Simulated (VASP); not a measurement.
BeH2:

```
Be H
1.0
     0.00000    1.97495    1.97495
     1.97495    0.00000    1.97495
     1.97495    1.97495    0.00000
Be H
1 2
Direct
  0.00000 0.00000 0.00000
  0.25000 0.25000 0.25000
  0.75000 0.75000 0.75000
```

Base run:

```yaml
Program: VASP 6.6.1
Functional: PBE
Potentials_or_basis: VASP PAW PBE potentials, release 64 (Be, H)
Cutoff: 520 eV
k_mesh: 8 × 8 × 8
Occupations: fermi-dirac, width 0.02 eV
Spin: no spin polarisation
```

Its results: band gap on the k mesh zero (band 2 reaches 9.16 eV, above the bottom of band 3 at 4.36 eV); pressure 0.0 GPa.

Question: The run is repeated on the same cell with these changes: functional from PBE to r2SCAN. What comes out?

Answer: Band gap on the k mesh zero (band 2 reaches 9.38 eV, above the bottom of band 3 at 4.57 eV); pressure -0.7 GPa.

Caveats: the PAW data sets were made with another functional, which shifts forces and pressure a little (some runs).

Wall-clock times with 3 atoms in the input: PBE single point, 5.1 s; r2SCAN single point, 20 s. They ran on one MPI rank of Intel Xeon 6975P-C. Launch command: `mpirun -np 1 vasp_std > vasp.out`. Each time covers all that its run computed. The hosts were shared, so the times are rough.
